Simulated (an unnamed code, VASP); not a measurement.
## SiB4C: VASP beside the unnamed code

```
Si B C
1.0
     3.30178    0.00000    0.00000
     0.00000    3.30178    0.00000
     0.00000    0.00000    5.02650
Si B C
1 4 1
Direct
  0.00000 0.00000 0.00000
  0.00000 0.00000 0.64852
  0.50000 0.50000 0.18411
  0.50000 0.50000 0.81589
  0.00000 0.00000 0.35148
  0.50000 0.50000 0.50000
```

Change from the starting cell: species swapped into the LaNdC4 type (P4/mmm, No. 123).

Alike in both runs: functional PBE; k mesh 12 × 12 × 8; occupations gaussian, width 0.1 eV; no spin polarisation.

The unnamed code relaxed the structure, and its values are those at the end. VASP's run is a single point on that final structure, the one shown.

|  | VASP | unnamed code |
| --- | --- | --- |
| version | VASP 6.6.1 | unnamed code |
| potentials or method | VASP PAW PBE potentials, release 64 (Si, B, C) | scalar-relativistic, plane waves, PAW |
| plane-wave cutoff (eV) | 520 | 420 |
| valence electrons in the cell | 20 | 20 |

|  | VASP | unnamed code | unnamed code less VASP |
| --- | --- | --- | --- |
| gap on the k mesh at the Fermi level (eV) | none | none | - |
| pressure (GPa) | -0.1 | 0.0 | +0.12 |
| rms of the force components (eV/Å) | 0.008 | 0.000 | -0.0083 |

A gap of «none» marks a metal or a gap that the smearing closes. With one functional, cell and mesh, what is left measures potentials, basis and numerics.

Cost of the runs:

- unnamed code: 35 s of wall time on 1 thread of an Intel Xeon 6975P-C (Granite Rapids), started by `dft run input.yaml --threads 1 --pin off --max-ram 2560MiB --backend cpu --events-out ev --progress --plain --runs-dir out`.

Each run was timed once on a host shared with other jobs, which can slow it. The unnamed code's time covers its whole relaxation, of 7 steps. The unnamed code was a development build. These times show the scale of the cost.
